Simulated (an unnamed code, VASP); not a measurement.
**In4SbAs3 in VASP and in the unnamed code**

Contents of INCAR:

```
PREC = Accurate
ENCUT = 600
EDIFF = 1E-7
ISMEAR = 0
SIGMA = 0.2
LREAL = False
LASPH = True
NELM = 100
ALGO = Normal
ISIF = 3
LWAVE = False
LCHARG = False
GGA = PE
IBRION = 2
NSW = 80
EDIFFG = -0.025
```

File KPOINTS:

```
Automatic mesh
0
Gamma
  4 4 4
```

Contents of POSCAR:

```
In4SbAs3
1.0
    6.3505600503     -0.0262662966      0.0717418560
   -0.0262662966      6.2348228925     -0.0266155466
   -3.0905221094     -3.1308504058      6.3054115097
In Sb As
4 1 3
Direct
    0.3795400673      0.8792471276      0.2641262886
    0.8746108762      0.3841249366      0.2591492606
    0.1041060653      0.1304044566      0.7466595657
    0.6212475221      0.5929940962      0.7247426010
   -0.0060207526     -0.0292830607     -0.0046611152
    0.2711181634      0.7653087174      0.5030031725
    0.7563876725      0.2572857104      0.5127431356
    0.4990103859      0.5199180159     -0.0057629086
```

Input for the unnamed code:

```yaml
crystal:
  lattice:
    - [6.3505600503, -0.0262662966, 0.071741856]
    - [-0.0262662966, 6.2348228925, -0.0266155466]
    - [-3.0905221094, -3.1308504058, 6.3054115097]
  atoms:
    - { symbol: In, position: [0.3795400673, 0.8792471276, 0.2641262886] }
    - { symbol: In, position: [0.8746108762, 0.3841249366, 0.2591492606] }
    - { symbol: In, position: [0.1041060653, 0.1304044566, 0.7466595657] }
    - { symbol: In, position: [0.6212475221, 0.5929940962, 0.724742601] }
    - { symbol: Sb, position: [-0.0060207526, -0.0292830607, -0.0046611152] }
    - { symbol: As, position: [0.2711181634, 0.7653087174, 0.5030031725] }
    - { symbol: As, position: [0.7563876725, 0.2572857104, 0.5127431356] }
    - { symbol: As, position: [0.4990103859, 0.5199180159, -0.0057629086] }
basis:
  ecutwfc: 420
kpoints:
  mp_grid: { grid: [4, 4, 4] }
hamiltonian:
  xc: pbe
scf:
  occupations: { method: gaussian, width: 0.2 }
  lower_state_search: "off"
output:
  forces: true
  stress: true
  eigenvalues: true
relax:
  adjacent_minimum: "off"
  f_tol: 0.025
  max_steps: 60
  cell: { stress_tol: 0.25 }
```

Change from the starting cell: cell x1, atoms moved at random (sigma 0.1 Å) and cell strained at random (1.5 %), then relaxed without symmetry.

Alike in both runs: task relaxation of cell and atoms; functional PBE; k mesh 4 × 4 × 4; occupations gaussian, width 0.2 eV; no spin polarisation.

|  | VASP | unnamed code |
| --- | --- | --- |
| version | VASP 6.6.1 | unnamed code |
| potentials or method | VASP PAW PBE potentials, release 64 (In_d, Sb, As) | scalar-relativistic, plane waves, PAW |
| plane-wave cutoff (eV) | 600 | 420 |
| valence electrons in the cell | 72 | 112 |

VASP gave:

```
gap on the k mesh at the Fermi level, each at its own relaxed structure (eV)  : none
relaxed volume (Å³/atom)                                                      : 31.28
relaxed length of the cell vector where the two differ most in proportion (Å) : 6.306
```

Which values does the unnamed code return?

gap on the k mesh at the Fermi level, each at its own relaxed structure (eV): none; relaxed volume (Å³/atom): 31.24; relaxed length of the cell vector where the two differ most in proportion (Å): 6.301.

A gap of «none» marks a metal or a gap that the smearing closes. VASP's potentials hold 72 valence electrons a cell and the unnamed code's 112, so a difference there can come from the potentials and not from the codes.

Spin-orbit coupling is off throughout.

How long it took:

|  | VASP | unnamed code |
| --- | --- | --- |
| wall time | not given | 89 s |
| run on | 1 core | 4 threads |
| processor | Intel Xeon Platinum 8259CL (Skylake/Cascade Lake) | Arm Neoverse V1 |
| launch command | `mpirun -np 1 vasp_std > vasp.out` | `dft run input.yaml --threads 4 --pin off --max-ram 8192MiB --backend cpu --events-out ev --progress --plain --runs-dir out` |

Each run was timed once on a host shared with other jobs, which can slow it. The unnamed code's time covers its whole relaxation, of 5 steps. The unnamed code was a development build. These times show the scale of the cost.
